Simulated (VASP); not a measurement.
Set up this calculation in VASP 6.6.1, as the native input.

* Task: single point
* Functional: r2SCAN
* Potentials or basis: VASP PAW PBE potentials, release 64 (Sn_d, O)
* Cutoff: 660 eV
* k mesh: 6 × 6 × 8
* Occupations: gaussian, width 0.02 eV
* Spin: no spin polarisation
* Dipole correction: no
* Further INCAR settings: ALGO = Normal; EDIFF = 1e-06; NBANDS = 35

SnO2:

```
Sn O
1.0
     4.73800    0.00000    0.00000
     0.00000    4.73800    0.00000
     0.00000    0.00000    3.18650
Sn O
2 4
Cartesian
  0.0000 0.0000 0.0000
  2.3690 2.3690 1.5933
  1.4550 1.4550 0.0000
  0.9140 3.8240 1.5933
  3.2830 3.2830 0.0000
  3.8240 0.9140 1.5933
```

The input as run:

POSCAR

```
SnO2
1.0
    4.7380000000      0.0000000000      0.0000000000
    0.0000000000      4.7380000000      0.0000000000
    0.0000000000      0.0000000000      3.1865000000
Sn O
2 4
Direct
    0.0000000000      0.0000000000      0.0000000000
    0.5000000000      0.5000000000      0.5000000000
    0.3071000000      0.3071000000      0.0000000000
    0.1929000000      0.8071000000      0.5000000000
    0.6929000000      0.6929000000      0.0000000000
    0.8071000000      0.1929000000      0.5000000000
```

INCAR.step1

```
  ALGO = Normal
  EDIFF = 1E-5
  ENCUT = 660
  GGA = PE
  GGA_COMPAT = F
  ISMEAR = 0
  LASPH = T
  LCHARG = F
  LREAL = F
  LWAVE = T
  NBANDS = 35
  NELM = 120
  PREC = Accurate
  SIGMA = 0.02
```

INCAR.step2

```
  ALGO = Normal
  EDIFF = 1E-6
  ENCUT = 660
  GGA_COMPAT = F
  ISIF = 2
  ISMEAR = 0
  ISTART = 1
  LASPH = T
  LCHARG = F
  LMIXTAU = T
  LREAL = F
  LWAVE = F
  METAGGA = R2SCAN
  NBANDS = 35
  NELM = 120
  PREC = Accurate
  SIGMA = 0.02
```

KPOINTS

```
k-points
0
Gamma
  6 6 8
```

Potentials or basis: VASP PAW PBE potentials, release 64 (Sn_d, O).

The run is started by

```console
$ cat potpaw_PBE.64/Sn_d/POTCAR potpaw_PBE.64/O/POTCAR > POTCAR
$ cp INCAR.step1 INCAR
$ mpirun -np 1 vasp_std > vasp.out
$ cp INCAR.step2 INCAR
$ mpirun -np 1 vasp_std > vasp.out
```

It gave:

```
Pressure               : 4.3 GPa
Largest force          : 0.277 eV/Å
Band gap on the k mesh : 1.99 eV
```

Caveat: the cell stands under pressure; the PAW data sets were made with another functional, which shifts forces and pressure a little; spin-orbit coupling is left out, which moves the levels of the heavy elements.

Run time: 6.9 min on 1 thread of Oxide Virtual Turin-like Processor (shared host), peak memory 0.28 GiB.
